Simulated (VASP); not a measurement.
A run of VASP 6.6.1 is set up as follows.

INCAR

```
SYSTEM = MgSb2I2
  ALGO = Normal
  DIPOL = 0.5 0.5 0.494
  EDIFF = 1E-6
  ENCUT = 520
  GGA = PE
  GGA_COMPAT = .False.
  IDIPOL = 3
  ISIF = 2
  ISMEAR = 0
  IVDW = 12
  LASPH = .True.
  LCHARG = .False.
  LDIPOL = .True.
  LREAL = .False.
  LWAVE = .False.
  NBANDS = 21
  NELM = 120
  NELMDL = -8
  PREC = Accurate
  SIGMA = 0.04
```

File KPOINTS:

```
k-points
0
Gamma
  12 12 1
  0 0 0
```

File POSCAR:

```
MgSb2I2
1.0
    4.0999439858      0.0000000000      0.0000000000
   -2.0499719929      3.5506556458      0.0000000000
    0.0000000000      0.0000000000     23.2500000000
I Mg Sb
2 1 2
Direct
    0.3333333333      0.6666666667      0.3205142602
    0.6666666667      0.3333333333      0.4659457882
    0.0000000000      0.0000000000      0.3932333086
    0.0000000000      0.0000000000      0.6104442268
    0.6666666667      0.3333333333      0.6808301581
```

Potentials or basis: VASP PAW PBE potentials, release 64 (I, Mg, Sb).

Command:

```sh
$ cat potpaw_PBE.64/I/POTCAR potpaw_PBE.64/Mg/POTCAR potpaw_PBE.64/Sb/POTCAR > POTCAR
$ mpirun -np 1 vasp_std > vasp.out
```

Question: Estimate the band gap on the k mesh.

Answer: 1.31 eV (least direct gap 1.64 eV).

Question: Predict the dispersion energy per atom.

Answer: -0.290 eV.

Question: What does it give for the largest force?

Answer: 0.086 eV/Å.

Forces in eV/Å, atoms in the order of the input:
```
I    0.000  0.000  0.010
I    0.000  0.000 -0.009
Mg   0.000  0.000 -0.001
Sb   0.000  0.000 -0.086
Sb   0.000  0.000  0.086
```

Caveat: spin-orbit coupling is left out, which moves the levels of the heavy elements.

Cost: the PBE+D3(BJ) single point behind this (5 atoms in its input) took 3.6 min (wall time) on one MPI rank of Intel Xeon 8481C. The host was shared, so the time is rough.
